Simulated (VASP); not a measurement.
# MgZnTe2 in VASP: settings compared

MgZnTe2 is run at these levels: PBE, r2SCAN; tasks: relaxation of cell and atoms, single point, relaxation of shape and atoms at fixed volume.

Everything below comes from runs of VASP 6.6.1. Logs are shortened: lines on timing, memory, paths and dates and some standing lists are left out, and cuts for length are marked.

## 1. The cell of the first run

It takes space group P-4m2 (No. 115, tetragonal). The conventional cell has a = 4.146 Å, b = 4.146 Å, c = 5.863 Å, α = 90.00°, β = 90.00°, γ = 90.00°. Within 3.4 Å of Mg (site symmetry -4m2) lie 4 Te at 2.54 Å. Within 3.4 Å of Zn (site symmetry -4m2) lie 4 Te at 2.54 Å. Within 3.4 Å of Te (site symmetry 2mm) lie 2 Zn at 2.54 Å and 2 Mg at 2.54 Å.

## 2. Relaxation of cell and atoms, PBE

INCAR reads:

```
SYSTEM = MgZnTe2
PREC = Accurate ; ENCUT = 600
EDIFF = 1E-7 ; ISMEAR = 0
SIGMA = 0.1 ; LREAL = .FALSE.
LASPH = .TRUE. ; NELM = 120
ALGO = Normal ; ISIF = 3
LWAVE = .FALSE. ; LCHARG = .FALSE.
GGA = PE ; IBRION = 2
NSW = 90 ; EDIFFG = -0.04
GGA_COMPAT = .FALSE. ; NELMIN = 4
```

KPOINTS reads:

```
regular mesh
0
G
  4 4 4
  0 0 0
```

POSCAR reads:

```
MgZnTe2
1.0
    4.1460582200      0.0000000000      0.0000000000
    0.0000000000      4.1460582200      0.0000000000
    0.0000000000      0.0000000000      5.8634117600
Mg Zn Te
1 1 2
Direct
    0.5000000000      0.5000000000      0.5000000000
    0.0000000000      0.0000000000      0.0000000000
    0.5000000000      0.0000000000      0.7500000000
    0.0000000000      0.5000000000      0.2500000000
```

Potentials or basis: VASP PAW PBE potentials, release 64 (Mg, Zn, Te).

On the command line:

```
$ cat potpaw_PBE.64/Mg/POTCAR potpaw_PBE.64/Zn/POTCAR potpaw_PBE.64/Te/POTCAR > POTCAR
$ mpirun -np 1 vasp_std > vasp.out
```

OUTCAR:

```text
SYSTEM = MgZnTe2
   PREC = Accurate
   ENCUT = 600
   EDIFF = 1E-7
   ISMEAR = 0
   LREAL = .FALSE.
   LASPH = .TRUE.
   NELM = 120
   ISIF = 3
   GGA = PE
   IBRION = 2
   NSW = 90
   EDIFFG = -0.04
   NELMIN = 4

 ion  position               nearest neighbor table
   1  0.500  0.500  0.500-   3 2.54   4 2.54   3 2.54   4 2.54
   2  0.000  0.000  0.000-   3 2.54   4 2.54   4 2.54   3 2.54
   3  0.500  0.000  0.750-   1 2.54   2 2.54   1 2.54   2 2.54
   4  0.000  0.500  0.250-   1 2.54   2 2.54   2 2.54   1 2.54

  LATTYP: Found a simple tetragonal cell.
 ALAT       =     4.1460582200
 C/A-ratio  =     1.4142135611

  Lattice vectors:

 A1 = (   4.1460582200,   0.0000000000,   0.0000000000)
 A2 = (   0.0000000000,   4.1460582200,   0.0000000000)
 A3 = (   0.0000000000,   0.0000000000,   5.8634117600)

Analysis of symmetry for initial positions (statically):
=====================================================================
 Subroutine PRICEL returns:
 Original cell was already a primitive cell.

 Routine SETGRP: Setting up the symmetry group for a
 simple tetragonal supercell.

 Subroutine GETGRP returns: Found  8 space group operations
 (whereof  8 operations were pure point group operations)
 out of a pool of 16 trial point group operations.

The static configuration has the point symmetry D_2d.

Analysis of symmetry for dynamics (positions and initial velocities):
=====================================================================
 Subroutine PRICEL returns:
 Original cell was already a primitive cell.

 Routine SETGRP: Setting up the symmetry group for a
 simple tetragonal supercell.

 Subroutine GETGRP returns: Found  8 space group operations
 (whereof  8 operations were pure point group operations)
 out of a pool of 16 trial point group operations.

The dynamic configuration has the point symmetry D_2d.

 Subroutine INISYM returns: Found  8 space group operations
 (whereof  8 operations are pure point group operations),
 and found     1 'primitive' translations

----------------------------------------------------------------------------------------

                                     Primitive cell

  volume of cell :     100.7909

  direct lattice vectors                    reciprocal lattice vectors
     4.146058220  0.000000000  0.000000000     0.241192947  0.000000000  0.000000000
     0.000000000  4.146058220  0.000000000     0.000000000  0.241192947  0.000000000
     0.000000000  0.000000000  5.863411760     0.000000000  0.000000000  0.170549168

  length of vectors
     4.146058220  4.146058220  5.863411760     0.241192947  0.241192947  0.170549168

  position of ions in fractional coordinates (direct lattice)
     0.500000000  0.500000000  0.500000000
     0.000000000  0.000000000  0.000000000
     0.500000000  0.000000000  0.750000000
     0.000000000  0.500000000  0.250000000

  ion indices of the primitive-cell ions
   primitive index   ion index
                 1           1
                 2           2
                 3           3
                 4           4

----------------------------------------------------------------------------------------

 KPOINTS: regular mesh

Automatic generation of k-mesh.
 Grid dimensions read from file:
 generate k-points for:    4    4    4

 Generating k-lattice:

  Cartesian coordinates                     Fractional coordinates (reciprocal lattice)
     0.060298237  0.000000000  0.000000000     0.250000000  0.000000000  0.000000000
     0.000000000  0.060298237  0.000000000     0.000000000  0.250000000  0.000000000
     0.000000000  0.000000000  0.042637292     0.000000000  0.000000000  0.250000000

  Length of vectors
     0.060298237  0.060298237  0.042637292

  Shift w.r.t. Gamma in fractional coordinates (k-lattice)
     0.000000000  0.000000000  0.000000000

 Subroutine IBZKPT returns following result:
 ===========================================

 Found     18 irreducible k-points:

 Following reciprocal coordinates:
            Coordinates               Weight
  0.000000  0.000000  0.000000      1.000000
  0.250000  0.000000  0.000000      4.000000
  0.500000  0.000000  0.000000      2.000000
  0.250000  0.250000  0.000000      4.000000
  0.500000  0.250000  0.000000      4.000000
  0.500000  0.500000  0.000000      1.000000
[... 10 lines left out ...]
  0.500000  0.250000  0.500000      4.000000
  0.500000  0.500000  0.500000      1.000000
   k-points           NKPTS =     18   k-points in BZ     NKDIM =     18   number of bands    NBANDS=     17
   number of dos      NEDOS =    301   number of ions     NIONS =      4
   total plane-waves  NPLWV =  62208
   dimension x,y,z NGX =    36 NGY =   36 NGZ =   48
   dimension x,y,z NGXF=    72 NGYF=   72 NGZF=   96
   ions per type =               1   1   2
   NGX,Y,Z   is equivalent  to a cutoff of  14.44, 14.44, 13.61 a.u.
   NGXF,Y,Z  is equivalent  to a cutoff of  28.87, 28.87, 27.22 a.u.
 SYSTEM =  MgZnTe2
   PREC   = accura    normal or accurate (medium, high low for compatibility)
   ISTART =      0    job   : 0-new  1-cont  2-samecut
   ICHARG =      2    charge: 1-file 2-atom 10-const
   ISPIN  =      1    spin polarized calculation?
   LNONCOLLINEAR =      F non collinear calculations
   LSORBIT =      F    spin-orbit coupling
   LASPH  =      T    aspherical Exc in radial PAW
   ENCUT  =  600.0 eV  44.10 Ry    6.64 a.u.   8.28  8.28 11.71*2*pi/ulx,y,z
   NELM   =    120;   NELMIN=  4; NELMDL= -5     # of ELM steps
   EDIFF  = 0.1E-06   stopping-criterion for ELM
   LREAL  =      F    real-space projection
   EDIFFG = -.4E-01   stopping-criterion for IOM
   NSW    =     90    number of steps for IOM
   IBRION =      2    ionic relax: 0-MD 1-quasi-New 2-CG
   NFREE  =      1    steps in history (QN), initial steepest desc. (CG)
   ISIF   =      3    stress and relaxation
   ISYM   =      2    0-nonsym 1-usesym 2-fastsym
   POTIM  = 0.5000    time-step for ionic-motion
   TEBEG  =    0.0;   TEEND  =   0.0 temperature during run
   PSTRESS=    0.0 pullay stress
   NELECT =      26.0000    total number of electrons
   NUPDOWN=      -1.0000    fix difference up-down
   EMIN   =  10.00;   EMAX   =-10.00  energy-range for DOS
   EFERMI =   0.00;   METHOD = LEGACY
   ISMEAR =     0;   SIGMA  =   0.10  broadening in eV -4-tet -1-fermi 0-gaus
   EFERMI_NEDOS =   21; number of points for ismear=-14 and -15
   IALGO  =     38    algorithm
   IMIX   =      4    mixing-type and parameters
     AMIX     =   0.40;   BMIX     =  1.00
     AMIX_MAG =   1.60;   BMIX_MAG =  1.00
  volume/ion in A,a.u.               =      25.20       170.04
  Fermi-wavevector in a.u.,A,eV,Ry     =   1.042139  1.969357 14.776651  1.086053
  Thomas-Fermi vector in A             =   2.176791
   LORBIT       =      0    0 simple, 1 ext, 2 COOP (PROOUT), +10 PAW based schemes
   GGA     = PE    functional components
   LHFCALC =     F    Hartree Fock is set to
   AEXX    =    0.0000 exact exchange contribution
   IVDW    =     0    specifies the selected vdW correction
   LEPSILON=     F    determine dielectric tensor
   LRPA    =     F    only Hartree local field effects (RPA)
 conjugate gradient relaxation of ions
 non-spin polarized calculation
 Gauss-broadening in eV      SIGMA  =   0.10
  energy-cutoff  :      600.00
  volume of cell :      100.79
 maximum number of plane-waves:      3400
 NGX is ok and might be reduce to    36
   NGX = 17   NGY = 17   NGZ = 23

--------------------------------------- Ionic step        1  -------------------------------------------

 number of electron      25.9999994 magnetization

 Free energy of the ion-electron system (eV)
  ---------------------------------------------------
  ext. energy  EPLUGINS =         0.00000000
  ---------------------------------------------------
  free energy    TOTEN  =       -10.35367886 eV

  energy without entropy =      -10.35367886  energy(sigma->0) =      -10.35367886

------------------------ aborting loop because EDIFF is reached ----------------------------------------

  FORCE on cell =-STRESS in cart. coord.  units (eV):
  Direction    XX          YY          ZZ          XY          YZ          ZX
  --------------------------------------------------------------------------------------
  -------------------------------------------------------------------------------------
  Total        9.8966792      9.8966792      9.5310032      0.0000000      0.0000000      0.0000000
  in kB      157.3181707    157.3181707    151.5053651      0.0000000      0.0000000      0.0000000
  external PRESSURE =     155.3805688 kB  Pullay stress =       0.0000000 kB

 VOLUME and BASIS-vectors are now :
 -----------------------------------------------------------------------------
  energy-cutoff  :      600.00
  volume of cell :      100.79
      direct lattice vectors                 reciprocal lattice vectors
     4.146058220  0.000000000  0.000000000     0.241192947  0.000000000  0.000000000
     0.000000000  4.146058220  0.000000000     0.000000000  0.241192947  0.000000000
     0.000000000  0.000000000  5.863411760     0.000000000  0.000000000  0.170549168
[... 153 lines left out ...]
 POSITION                                       TOTAL-FORCE (eV/Angst)
 -----------------------------------------------------------------------------------
      2.25124      2.25124      3.17188        -0.000000     -0.000000      0.000000
     -0.00000      0.00000      0.00000        -0.000000      0.000000      0.000000
      2.25124      0.00000      4.81128        -0.000000     -0.000000      0.241903
      4.50248      2.25124      1.53247         0.000000     -0.000000     -0.241903
 -----------------------------------------------------------------------------------
    total drift:                                0.000000     -0.000000      0.000000

  FREE ENERGIE OF THE ION-ELECTRON SYSTEM (eV)
  ---------------------------------------------------
  free  energy   TOTEN  =       -11.4828095006 eV

  energy  without entropy=      -11.4828095006  energy(sigma->0) =      -11.48280950

--------------------------------------- Ionic step        6  -------------------------------------------

 number of electron      26.0000017 magnetization

 Free energy of the ion-electron system (eV)
  ---------------------------------------------------
  ext. energy  EPLUGINS =         0.00000000
  ---------------------------------------------------
  free energy    TOTEN  =       -11.49105358 eV

  energy without entropy =      -11.49105358  energy(sigma->0) =      -11.49105358

 E-fermi :   2.6865     XC(G=0):  -8.2273

 val. band max:        2.2545322028   @ k =   0.0000   0.0000   0.0000
 cond. band min:       3.7034740334   @ k =   0.0000   0.0000   0.0000
 fundamental gap:      1.4489418307
 Fermi energy:         2.6864892839

 k-point     1 :       0.0000    0.0000    0.0000
  band No.  band energies     occupation
      1      -8.5510      2.00000
      2      -7.6300      2.00000
      3      -4.1354      2.00000
      4      -4.1354      2.00000
      5      -4.0599      2.00000
      6      -3.9879      2.00000
[... 9 lines left out ...]
     16       5.3053      0.00000
     17       7.1997      0.00000
[... 360 lines left out ...]
 POSITION                                       TOTAL-FORCE (eV/Angst)
 -----------------------------------------------------------------------------------
      2.24947      2.24947      3.16433         0.000000      0.000000      0.000000
      0.00000      0.00000      0.00000         0.000000     -0.000000      0.000000
      2.24947      4.49895      4.83364         0.000000     -0.000000     -0.002716
     -0.00000      2.24947      1.49501        -0.000000     -0.000000      0.002716
 -----------------------------------------------------------------------------------
    total drift:                                0.000000     -0.000000      0.000000

  FREE ENERGIE OF THE ION-ELECTRON SYSTEM (eV)
  ---------------------------------------------------
  free  energy   TOTEN  =       -11.4910535782 eV

  energy  without entropy=      -11.4910535782  energy(sigma->0) =      -11.49105358

 reached required accuracy - stopping structural energy minimisation
```

Wall time 2.5 min (1 thread of Intel Xeon 6975P-C, shared host); peak memory 0.27 GiB.

What came out:

```
Free energy                            : -11.4911 eV
Relaxed volume                         : 32.02 Å³/atom
Relaxed cell                           : a = 4.499 Å, b = 4.499 Å, c = 6.329 Å, α = 90.00°, β = 90.00°, γ = 90.00°
Space group after relaxing (to 0.05 Å) : P-4m2 (No. 115)
Energy gained by relaxing              : 284.3 meV/atom
Ionic steps                            : 6
Pressure after relaxing                : 0.0 GPa
Band gap on the k mesh                 : 1.45 eV, direct
```

Forces in eV/Å, atoms in the order of the input:
```
Mg   0.000  0.000  0.000
Zn   0.000  0.000  0.000
Te   0.000  0.000 -0.003
Te   0.000  0.000  0.003
```

Step by step:
```csv
step,energy change (eV),largest force (eV/Å),pressure (GPa),volume (Å³)
1,0.0000,0.9351,15.54,100.79
2,-1.0040,0.2233,-2.89,140.80
3,-1.1186,0.3686,0.01,128.26
4,-1.1188,0.3607,-0.16,128.85
5,-1.1291,0.2419,-0.11,128.60
6,-1.1374,0.0027,0.03,128.10
```

Final structure:
```
Mg Zn Te
1.0
     4.49895    0.00000    0.00000
     0.00000    4.49895    0.00000
     0.00000    0.00000    6.32865
Mg Zn Te
1 1 2
Direct
  0.50000 0.50000 0.50000
  0.00000 0.00000 0.00000
  0.50000 0.00000 0.76377
  0.00000 0.50000 0.23623
```

Caveat: the volume moved by over 15 % at a fixed basis, so the end points are rough; spin-orbit coupling is left out, which moves the levels of the heavy elements. A k mesh can miss the band edges.

## 3. Single point, r2SCAN

This run uses another cell than the first one, of 31.98 Å³/atom, 1.269 times its volume.

POSCAR reads:

```
MgZnTe2
1.0
    4.4757484864      0.0000000000      0.0000000000
    0.0000000000      4.4757484864      0.0000000000
    0.0000000000      0.0000000000      6.3857977586
Mg Zn Te
1 1 2
Direct
    0.5000000000      0.5000000000      0.5000000000
    0.0000000000      0.0000000000      0.0000000000
    0.5000000000      0.0000000000      0.7640148087
    0.0000000000      0.5000000000      0.2359851913
```

INCAR.step1 reads:

```
  ALGO = Normal
  EDIFF = 1E-5
  ENCUT = 660
  GGA = PE
  GGA_COMPAT = False
  ISMEAR = 0
  LASPH = True
  LCHARG = False
  LREAL = False
  LWAVE = True
  NBANDS = 21
  NELM = 120
  PREC = Accurate
  SIGMA = 0.02
```

INCAR.step2 reads:

```
  ALGO = Normal
  EDIFF = 1E-6
  ENCUT = 660
  GGA_COMPAT = False
  ISIF = 2
  ISMEAR = 0
  ISTART = 1
  LASPH = True
  LCHARG = False
  LMIXTAU = True
  LREAL = False
  LWAVE = False
  METAGGA = R2SCAN
  NBANDS = 21
  NELM = 120
  PREC = Accurate
  SIGMA = 0.02
```

KPOINTS reads:

```
k-points
0
Gamma
  6 6 4
```

Potentials or basis: VASP PAW PBE potentials, release 64 (Mg, Zn, Te).

On the command line:

```
$ cat potpaw_PBE.64/Mg/POTCAR potpaw_PBE.64/Zn/POTCAR potpaw_PBE.64/Te/POTCAR > POTCAR
$ cp INCAR.step1 INCAR
$ mpirun -np 1 vasp_std > vasp.out
$ cp INCAR.step2 INCAR
$ mpirun -np 1 vasp_std > vasp.out
```

It took 5.2 min on 1 thread of Intel Xeon 6975P-C, shared host; peak memory 0.4 GiB.

The run converged. Its results:

| Item | Value |
| --- | --- |
| Free energy | -67.0487 eV |
| Pressure | -1.1 GPa |
| Largest force | 0.028 eV/Å |
| Band gap on the k mesh | 2.01 eV, direct |

Forces in eV/Å, atoms in the order of the input:
```
Mg   0.000  0.000  0.000
Zn   0.000  0.000  0.000
Te   0.000  0.000  0.028
Te   0.000  0.000 -0.028
```

Levels at points of the mesh, in eV from the valence-band top:
| k point | band 10 | band 11 | band 12 | band 13 | band 14 | band 15 | band 16 | band 17 |
| --- | --- | --- | --- | --- | --- | --- | --- | --- |
| (0.00, 0.00, 0.00) | -1.60 | -0.02 | 0.00 | 0.00 | 2.01 | 2.99 | 3.61 | 5.41 |
| (0.50, 0.00, 0.00) | -2.11 | -1.81 | -0.70 | -0.58 | 3.54 | 4.80 | 5.95 | 5.97 |
| (0.50, 0.50, 0.00) | -1.69 | -1.65 | -1.65 | -1.53 | 2.81 | 3.02 | 3.02 | 3.84 |
| (0.00, 0.00, 0.50) | -1.19 | -1.19 | -0.65 | -0.65 | 3.19 | 3.88 | 4.32 | 4.70 |
| (0.50, 0.00, 0.50) | -0.71 | -0.66 | -0.58 | -0.56 | 2.28 | 3.65 | 5.51 | 5.64 |
| (0.50, 0.50, 0.50) | -2.31 | -2.23 | -1.94 | -1.94 | 4.97 | 4.97 | 4.97 | 5.91 |

Caveat: the PAW data sets were made with another functional, which shifts forces and pressure a little; spin-orbit coupling is left out, which moves the levels of the heavy elements.

(Part 1 of 2 ends here.)
